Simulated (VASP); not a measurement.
The system is AgCl.

```
CELL_PARAMETERS angstrom
3.91668 0.00000 0.19365
0.00000 3.92125 0.00000
-0.27301 0.00000 5.53753
ATOMIC_POSITIONS crystal
Ag 0.25005 0.25000 0.25000
Ag 0.74995 0.75000 0.75000
Cl 0.75004 0.75000 0.25000
Cl 0.24996 0.25000 0.75000
```

Base run:

| Item | Value |
| --- | --- |
| Program | VASP 6.6.1 |
| Functional | r2SCAN |
| Potentials or basis | VASP PAW PBE potentials, release 64 (Ag, Cl) |
| Cutoff | 520 eV |
| k mesh | 6 × 6 × 6 |
| Occupations | gaussian, width 0.01 eV |
| Spin | no spin polarisation |

Its results: band gap on the k mesh 1.42 eV; pressure -0.1 GPa.

The run is repeated on the same cell with these changes: functional from r2SCAN to LDA; potentials or basis from VASP PAW PBE potentials, release 64 (Ag, Cl) to VASP PAW LDA potentials, release 64 (Ag, Cl). What comes out?

Band gap on the k mesh 0.64 eV; pressure -5.6 GPa.

Caveats: the PAW data sets were made with another functional, which shifts forces and pressure a little (at least some runs); the cell stands under tension (at least some runs); semilocal functionals underestimate gaps, and a narrow one can read as zero (at least some runs).

A k mesh can miss the band edges.

Wall-clock times with 4 atoms in the input: LDA single point, 74 s; r2SCAN single point, 4.4 min. They ran on one MPI rank of Intel Xeon 6975P-C (Granite Rapids). Launch command: `mpirun -np 1 vasp_std > vasp.out`. This isn't a like-for-like benchmark. The hosts were shared with other jobs.
